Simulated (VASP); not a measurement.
Set up this calculation in VASP 6.6.1, as the native input.

* Task: single point
* Functional: PBE
* Potentials or basis: VASP PAW PBE potentials, release 64 (Zr_sv, Si)
* Cutoff: 500 eV
* k mesh: 4 × 4 × 4
* Occupations: gaussian, width 0.1 eV
* Spin: collinear spin
* Starting moments: [1.0, 1.0, 1.0, 0.0] μB
* Dipole correction: no
* Further INCAR settings: ALGO = Normal; EDIFF = 1e-06; NBANDS = 32

The structure of Zr3Si lies in POSCAR:

```
Zr3Si
1.0
    0.0000000000      3.4120517157      3.4120517157
    3.4120517157      0.0000000000      3.4120517157
    3.4120517157      3.4120517157      0.0000000000
Zr Si
3 1
Direct
    0.5000000000      0.5000000000      0.5000000000
    0.7500000000      0.7500000000      0.7500000000
    0.2500000000      0.2500000000      0.2500000000
    0.0000000000      0.0000000000      0.0000000000
```

The cell was generated, and may not be a known phase.

One way to write it, as run:

INCAR

```
PREC = Accurate
ENCUT = 500
EDIFF = 1E-6
ISMEAR = 0
SIGMA = 0.1
LREAL = F
LASPH = T
NELM = 200
ALGO = Normal
ISIF = 2
LWAVE = F
LCHARG = F
ISPIN = 2
MAGMOM = 1 1 1 0
LORBIT = 11
LMAXMIX = 4
GGA = PE
NBANDS = 32
GGA_COMPAT = F
```

KPOINTS

```
regular mesh
0
Gamma
  4 4 4
```

Potentials or basis: VASP PAW PBE potentials, release 64 (Zr_sv, Si).

The run is started by

```bash
$ cat potpaw_PBE.64/Zr_sv/POTCAR potpaw_PBE.64/Si/POTCAR > POTCAR
$ mpirun -np 1 vasp_std > vasp.out
```

Results of the run:

```json
{"Pressure": "0.8 GPa", "Net moment": "1.63 μB per cell", "Site moments": "Zr +0.60, +0.22 (each value once); Si -0.01 μB", "Valence electrons inside the program's atomic spheres": "Zr 10.11, 9.90 (each value once); Si 1.56"}
```

Caveat: the k points lie up to 0.40 Å⁻¹ apart.

Wall time 74 s on 1 thread of Intel Xeon 8259CL, on a shared host, peak memory 0.24 GiB.
